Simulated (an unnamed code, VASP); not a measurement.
## One calculation of InAs, two programs

The input INCAR:

```
SYSTEM = InAs
PREC = Accurate
ENCUT = 520
EDIFF = 1E-6
ISMEAR = 0
SIGMA = 0.15
LREAL = .False.
LASPH = .True.
NELM = 60
ALGO = Normal
ISIF = 2
LWAVE = .False.
LCHARG = .True.
GGA = PS
LELF = .True.
LVHAR = .True.
NBANDS = 16
```

File KPOINTS:

```
regular mesh
0
Gamma
  18 18 18
  0 0 0
```

POSCAR

```
InAs
1.0
    0.0000000000      3.1350449504      2.9980769672
    3.1350449504      0.0000000000      2.9980769672
    3.1350449504      3.1350449504      0.0000000000
In As
1 1
Direct
    0.0000000000      0.0000000000      0.0000000000
    0.7500000000      0.7500000000      0.7500000000
```

Input for the unnamed code:

```yaml
crystal:
  lattice:
    - [0.0, 3.1350449504, 2.9980769672]
    - [3.1350449504, 0.0, 2.9980769672]
    - [3.1350449504, 3.1350449504, 0.0]
  atoms:
    - { symbol: In, position: [0.0, 0.0, 0.0] }
    - { symbol: As, position: [0.75, 0.75, 0.75] }
basis:
  ecutwfc: 420
kpoints:
  mp_grid: { grid: [18, 18, 18] }
hamiltonian:
  xc: pbesol
scf:
  occupations: { method: gaussian, width: 0.15 }
output:
  forces: true
  stress: true
  eigenvalues: true
```

Change from the starting cell: strain +0.030 along x and y, -0.015 along z, atoms carried along.

Alike in both runs: task single point; functional PBEsol; k mesh 18 × 18 × 18; occupations gaussian, width 0.15 eV; no spin polarisation.

|  | VASP | unnamed code |
| --- | --- | --- |
| version | VASP 6.6.1 | unnamed code |
| potentials or method | VASP PAW PBE potentials, release 64 (In_d, As) | scalar-relativistic, plane waves, PAW |
| plane-wave cutoff (eV) | 520 | 420 |
| valence electrons in the cell | 18 | 28 |

|  | VASP | unnamed code | unnamed code less VASP |
| --- | --- | --- | --- |
| gap on the k mesh at the Fermi level (eV) | none | none | - |
| pressure (GPa) | -2.2 | -2.2 | -0.06 |
| traceless stress, the component that is largest in VASP (GPa) | 0.96 | 0.96 | +0.002 |

VASP's potentials were made for PBE, not for PBEsol. A gap of «none» marks a metal or a gap that the smearing closes. The functional is the same, so the differences come from potentials, cutoffs and numerics. VASP's potentials hold 18 valence electrons a cell and the unnamed code's 28, so a difference there can come from the potentials and not from the codes.

Run times:

- unnamed code: 18 s of wall time on 2 threads of a virtual AMD Turin (Zen 5), started by `dft run input.yaml --threads 2 --pin off --max-ram 5120MiB --backend cpu --events-out ev --progress --plain --runs-dir out`.

Each time is that of a single run on a shared host, so it is rough. A run may also have computed things that aren't shown. The unnamed code was a development build.
